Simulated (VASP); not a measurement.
# MgO in VASP: single point with LDA

Aim: the single point of MgO with LDA.

All numbers are computed with VASP 6.6.1; they aren't measurements. Logs are shortened: lines on timing, memory, paths and dates and some standing lists are left out, and cuts for length are marked.

## Step 1: The cell of the first run

The cell holds a slab with vacuum, 8 atoms: a = 2.942 Å, b = 2.942 Å, c = 26.978 Å, α = 90.00°, β = 90.00°, γ = 90.00°.

## Step 2: Single point, LDA

The input, INCAR:

```
  ALGO = Normal
  DIPOL = 0.5 0.5 0.338
  EDIFF = 1E-6
  ENCUT = 520
  GGA_COMPAT = F
  IDIPOL = 3
  ISIF = 2
  ISMEAR = 0
  LASPH = T
  LCHARG = F
  LDIPOL = T
  LREAL = F
  LWAVE = F
  NBANDS = 26
  NELM = 120
  NELMDL = -8
  PREC = Accurate
  SIGMA = 0.05
```

The input, KPOINTS:

```
k-points
0
Gamma
  12 12 1
```

The input, POSCAR:

```
MgO
1.0
    2.9420219319      0.0000000000      0.0000000000
    0.0000000000      2.9420219319      0.0000000000
    0.0000000000      0.0000000000     26.9778005881
Mg O
4 4
Direct
    0.0000000000      0.0000000000      0.2233276939
    0.5000000000      0.5000000000      0.2996053457
    1.0000000000      1.0000000000      0.3768911066
    0.5000000000      0.5000000000      0.4540580917
    0.5000000000      0.5000000000      0.2218216915
    0.0000000000      1.0000000000      0.2998687458
    0.5000000000      0.5000000000      0.3768271781
    0.0000000000      1.0000000000      0.4540287630
```

Potentials or basis: VASP PAW LDA potentials, release 64 (Mg, O).

The run is started by

```sh
$ cat potpaw_LDA.64/Mg/POTCAR potpaw_LDA.64/O/POTCAR > POTCAR
$ mpirun -np 1 vasp_std > vasp.out
```

OUTCAR:

```text
EDIFF = 1E-6
   ENCUT = 520
   ISIF = 2
   ISMEAR = 0
   LASPH = T
   LREAL = F
   NELM = 120
   NELMDL = -8
   PREC = Accurate

 ion  position               nearest neighbor table
   1  0.000  0.000  0.223-   6 2.06   5 2.08   5 2.08   5 2.08   5 2.08   2 2.93   2 2.93   2 2.93
                             2 2.93
   2  0.500  0.500  0.300-   6 2.08   6 2.08   6 2.08   6 2.08   7 2.08   5 2.10   1 2.93   1 2.93
                             1 2.93   1 2.93   3 2.95   3 2.95   3 2.95   3 2.95
   3  0.000  0.000  0.377-   6 2.08   7 2.08   7 2.08   7 2.08   7 2.08   8 2.08   4 2.94   4 2.94
                             4 2.94   4 2.94   2 2.95   2 2.95   2 2.95   2 2.95
   4  0.500  0.500  0.454-   8 2.08   8 2.08   8 2.08   8 2.08   7 2.08   3 2.94   3 2.94   3 2.94
                             3 2.94
   5  0.500  0.500  0.222-   1 2.08   1 2.08   1 2.08   1 2.08   2 2.10
   6  0.000  0.000  0.300-   1 2.06   3 2.08   2 2.08   2 2.08   2 2.08   2 2.08
   7  0.500  0.500  0.377-   3 2.08   3 2.08   3 2.08   3 2.08   2 2.08   4 2.08
   8  0.000  0.000  0.454-   4 2.08   4 2.08   4 2.08   4 2.08   3 2.08

  LATTYP: Found a simple tetragonal cell.
 ALAT       =     2.9420219319
 C/A-ratio  =     9.1698162735

  Lattice vectors:

 A1 = (   2.9420219319,   0.0000000000,   0.0000000000)
 A2 = (   0.0000000000,   2.9420219319,   0.0000000000)
 A3 = (   0.0000000000,   0.0000000000,  26.9778005881)

Analysis of symmetry for initial positions (statically):
=====================================================================
 Subroutine PRICEL returns:
 Original cell was already a primitive cell.

 Routine SETGRP: Setting up the symmetry group for a
 simple tetragonal supercell.

 Subroutine GETGRP returns: Found  8 space group operations
 (whereof  8 operations were pure point group operations)
 out of a pool of 16 trial point group operations.

The static configuration has the point symmetry C_4v.

Analysis of symmetry for dynamics (positions and initial velocities):
=====================================================================
 Subroutine PRICEL returns:
 Original cell was already a primitive cell.

 Routine SETGRP: Setting up the symmetry group for a
 simple tetragonal supercell.

 Subroutine GETGRP returns: Found  8 space group operations
 (whereof  8 operations were pure point group operations)
 out of a pool of 16 trial point group operations.

The dynamic configuration has the point symmetry C_4v.

 Subroutine INISYM returns: Found  8 space group operations
 (whereof  8 operations are pure point group operations),
 and found     1 'primitive' translations

----------------------------------------------------------------------------------------

                                     Primitive cell

  volume of cell :     233.5062

  direct lattice vectors                    reciprocal lattice vectors
     2.942021932  0.000000000  0.000000000     0.339902293  0.000000000  0.000000000
     0.000000000  2.942021932  0.000000000     0.000000000  0.339902293  0.000000000
     0.000000000  0.000000000 26.977800588     0.000000000  0.000000000  0.037067514

  length of vectors
     2.942021932  2.942021932 26.977800588     0.339902293  0.339902293  0.037067514

  position of ions in fractional coordinates (direct lattice)
     0.000000000  0.000000000  0.223327694
     0.500000000  0.500000000  0.299605346
     0.000000000  0.000000000  0.376891107
     0.500000000  0.500000000  0.454058092
     0.500000000  0.500000000  0.221821691
     0.000000000  0.000000000  0.299868746
     0.500000000  0.500000000  0.376827178
     0.000000000  0.000000000  0.454028763

  ion indices of the primitive-cell ions
   primitive index   ion index
                 1           1
                 2           2
                 3           3
                 4           4
                 5           5
                 6           6
                 7           7
                 8           8

----------------------------------------------------------------------------------------

 KPOINTS: k-points

Automatic generation of k-mesh.
 Grid dimensions read from file:
 generate k-points for:   12   12    1

 Generating k-lattice:

  Cartesian coordinates                     Fractional coordinates (reciprocal lattice)
     0.028325191  0.000000000  0.000000000     0.083333333  0.000000000  0.000000000
     0.000000000  0.028325191  0.000000000     0.000000000  0.083333333  0.000000000
     0.000000000  0.000000000  0.037067514     0.000000000  0.000000000  1.000000000

  Length of vectors
     0.028325191  0.028325191  0.037067514

  Shift w.r.t. Gamma in fractional coordinates (k-lattice)
     0.000000000  0.000000000  0.000000000

 Subroutine IBZKPT returns following result:
 ===========================================

 Found     28 irreducible k-points:

 Following reciprocal coordinates:
            Coordinates               Weight
  0.000000  0.000000  0.000000      1.000000
  0.083333  0.000000  0.000000      4.000000
  0.166667  0.000000  0.000000      4.000000
  0.250000  0.000000  0.000000      4.000000
  0.333333  0.000000  0.000000      4.000000
  0.416667  0.000000  0.000000      4.000000
[... 16 lines left out ...]
  0.333333  0.333333  0.000000      4.000000
  0.416667  0.333333  0.000000      8.000000
 [... further k-points ...]
   k-points           NKPTS =     28   k-points in BZ     NKDIM =     28   number of bands    NBANDS=     26
   number of dos      NEDOS =    301   number of ions     NIONS =      8
   total plane-waves  NPLWV = 120960
   dimension x,y,z NGX =    24 NGY =   24 NGZ =  210
   dimension x,y,z NGXF=    48 NGYF=   48 NGZF=  420
   ions per type =               4   4
   NGX,Y,Z   is equivalent  to a cutoff of  13.56, 13.56, 12.94 a.u.
   NGXF,Y,Z  is equivalent  to a cutoff of  27.12, 27.12, 25.88 a.u.
 SYSTEM =  unknown system
   PREC   = accura    normal or accurate (medium, high low for compatibility)
   ISTART =      0    job   : 0-new  1-cont  2-samecut
   ICHARG =      2    charge: 1-file 2-atom 10-const
   ISPIN  =      1    spin polarized calculation?
   LNONCOLLINEAR =      F non collinear calculations
   LSORBIT =      F    spin-orbit coupling
   LASPH  =      T    aspherical Exc in radial PAW
   ENCUT  =  520.0 eV  38.22 Ry    6.18 a.u.   5.47  5.47 50.16*2*pi/ulx,y,z
   NELM   =    120;   NELMIN=  2; NELMDL= -8     # of ELM steps
   EDIFF  = 0.1E-05   stopping-criterion for ELM
   LREAL  =      F    real-space projection
   EDIFFG = 0.1E-04   stopping-criterion for IOM
   NSW    =      0    number of steps for IOM
   IBRION =     -1    ionic relax: 0-MD 1-quasi-New 2-CG
   NFREE  =      0    steps in history (QN), initial steepest desc. (CG)
   ISIF   =      2    stress and relaxation
   ISYM   =      2    0-nonsym 1-usesym 2-fastsym
   POTIM  = 0.5000    time-step for ionic-motion
   TEBEG  =    0.0;   TEEND  =   0.0 temperature during run
   PSTRESS=    0.0 pullay stress
   NELECT =      32.0000    total number of electrons
   NUPDOWN=      -1.0000    fix difference up-down
   EMIN   =  10.00;   EMAX   =-10.00  energy-range for DOS
   EFERMI =   0.00;   METHOD = LEGACY
   ISMEAR =     0;   SIGMA  =   0.05  broadening in eV -4-tet -1-fermi 0-gaus
   EFERMI_NEDOS =   21; number of points for ismear=-14 and -15
   IALGO  =     38    algorithm
   IMIX   =      4    mixing-type and parameters
     AMIX     =   0.40;   BMIX     =  1.00
     AMIX_MAG =   1.60;   BMIX_MAG =  1.00
  volume/ion in A,a.u.               =      29.19       196.97
  Fermi-wavevector in a.u.,A,eV,Ry     =   0.844032  1.594988  9.692645  0.712389
  Thomas-Fermi vector in A             =   1.958995
   LORBIT       =      0    0 simple, 1 ext, 2 COOP (PROOUT), +10 PAW based schemes
   GGA     = CA    functional components
   LHFCALC =     F    Hartree Fock is set to
   AEXX    =    0.0000 exact exchange contribution
   IVDW    =     0    specifies the selected vdW correction
   LEPSILON=     F    determine dielectric tensor
   LRPA    =     F    only Hartree local field effects (RPA)
 non-spin polarized calculation
 Gauss-broadening in eV      SIGMA  =   0.05
  energy-cutoff  :      520.00
  volume of cell :      233.51
 maximum number of plane-waves:      6353
 NGX is ok and might be reduce to    24
   NGX = 11   NGY = 11   NGZ =101

 number of electron      31.9999984 magnetization

 dipolmoment           0.000000      0.000000     -0.018760 electrons x Angstroem

 Free energy of the ion-electron system (eV)
  ---------------------------------------------------
  ext. energy  EPLUGINS =         0.00000000
  ---------------------------------------------------
  free energy    TOTEN  =       -52.40061907 eV

  energy without entropy =      -52.40061907  energy(sigma->0) =      -52.40061907

 E-fermi :  -2.4726     XC(G=0):  -4.2435

 val. band max:       -2.7196952615   @ k =   0.0000   0.0000   0.0000
 cond. band min:       0.7752927803   @ k =   0.0000   0.0000   0.0000
 fundamental gap:      3.4949880418
 Fermi energy:        -2.4725539291

 k-point     1 :       0.0000    0.0000    0.0000
  band No.  band energies     occupation
      1     -19.6459      2.00000
      2     -19.0694      2.00000
      3     -18.4435      2.00000
      4     -18.1457      2.00000
      5      -6.5707      2.00000
      6      -5.5322      2.00000
[... 18 lines left out ...]
     25       5.6910      0.00000
     26       6.8665      0.00000

 k-point     2 :       0.0833    0.0000    0.0000
  band No.  band energies     occupation
      1     -19.5942      2.00000
      2     -19.0270      2.00000
      3     -18.4142      2.00000
      4     -18.1297      2.00000
      5      -6.5284      2.00000
      6      -5.5662      2.00000
[... 18 lines left out ...]
     25       5.7998      0.00000
[... 608 lines left out ...]
     25       7.7931      0.00000
     26       7.9275      0.00000

 k-point    24 :       0.4167    0.3333    0.0000
  band No.  band energies     occupation
      1     -18.3203      2.00000
      2     -18.1728      2.00000
      3     -17.9010      2.00000
      4     -17.7169      2.00000
      5      -6.4719      2.00000
      6      -6.4534      2.00000
[... 18 lines left out ...]
     25       7.8673      0.00000
     26       8.1602      0.00000

 [... further k-points ...]

------------------------ aborting loop because EDIFF is reached ----------------------------------------

 vacuum level on the upper side and lower side of the slab       (xc-potential included)        -0.414        -0.030

  FORCE on cell =-STRESS in cart. coord.  units (eV):
  Direction    XX          YY          ZZ          XY          YZ          ZX
  --------------------------------------------------------------------------------------
  -------------------------------------------------------------------------------------
  Total       -4.5706845     -4.5706845     -0.5833405      0.0000000      0.0000000      0.0000000
  in kB      -31.3612580    -31.3612580     -4.0025281      0.0000000      0.0000000      0.0000000
  external PRESSURE =     -22.2416814 kB  Pullay stress =       0.0000000 kB

 VOLUME and BASIS-vectors are now :
 -----------------------------------------------------------------------------
  energy-cutoff  :      520.00
  volume of cell :      233.51
      direct lattice vectors                 reciprocal lattice vectors
     2.942021932  0.000000000  0.000000000     0.339902293  0.000000000  0.000000000
     0.000000000  2.942021932  0.000000000     0.000000000  0.339902293  0.000000000
     0.000000000  0.000000000 26.977800588     0.000000000  0.000000000  0.037067514

 POSITION                                       TOTAL-FORCE (eV/Angst)
 -----------------------------------------------------------------------------------
      0.00000      0.00000      6.02489         0.000000     -0.000000      0.050968
      1.47101      1.47101      8.08269         0.000000     -0.000000      0.016122
      0.00000      0.00000     10.16769         0.000000      0.000000     -0.020203
      1.47101      1.47101     12.24949         0.000000      0.000000     -0.467219
      1.47101      1.47101      5.98426         0.000000      0.000000      0.020237
      0.00000      0.00000      8.08980         0.000000      0.000000      0.001350
      1.47101      1.47101     10.16597         0.000000      0.000000      0.008736
      0.00000      0.00000     12.24870        -0.000000      0.000000      0.390009
 -----------------------------------------------------------------------------------
    total drift:                                0.000000     -0.000000     -0.000504

  FREE ENERGIE OF THE ION-ELECTRON SYSTEM (eV)
  ---------------------------------------------------
  free  energy   TOTEN  =       -52.4006190687 eV

  energy  without entropy=      -52.4006190687  energy(sigma->0) =      -52.40061907

 vacuum level on the upper side and lower side of the slab         2.267         2.657
```

Wall time 8 min (1 thread of Intel Xeon 8259CL, shared host); peak memory 0.35 GiB.

What came out:

* Free energy: -52.4006 eV
* Largest force: 0.467 eV/Å
* Band gap on the k mesh: 3.50 eV

Forces in eV/Å, atoms in the order of the input:
```
Mg   0.000  0.000  0.051
Mg   0.000  0.000  0.016
Mg   0.000  0.000 -0.020
Mg   0.000  0.000 -0.467
O    0.000  0.000  0.020
O    0.000  0.000  0.001
O    0.000  0.000  0.009
O    0.000  0.000  0.390
```

Levels at points of the mesh, in eV from the valence-band top:
```
           k point  band 12  band 13  band 14  band 15  band 16  band 17  band 18  band 19  band 20  band 21
(0.00, 0.00, 0.00)    -0.57    -0.28    -0.28     0.00     0.00     3.50     3.93     5.28     5.77     5.90
(0.50, 0.00, 0.00)    -0.68    -0.67    -0.64    -0.47    -0.28     6.48     6.89     7.76     8.05     8.86
(0.50, 0.50, 0.00)    -1.65    -1.65    -1.61    -0.79    -0.60     8.37     8.64     9.43     9.43    10.40
```
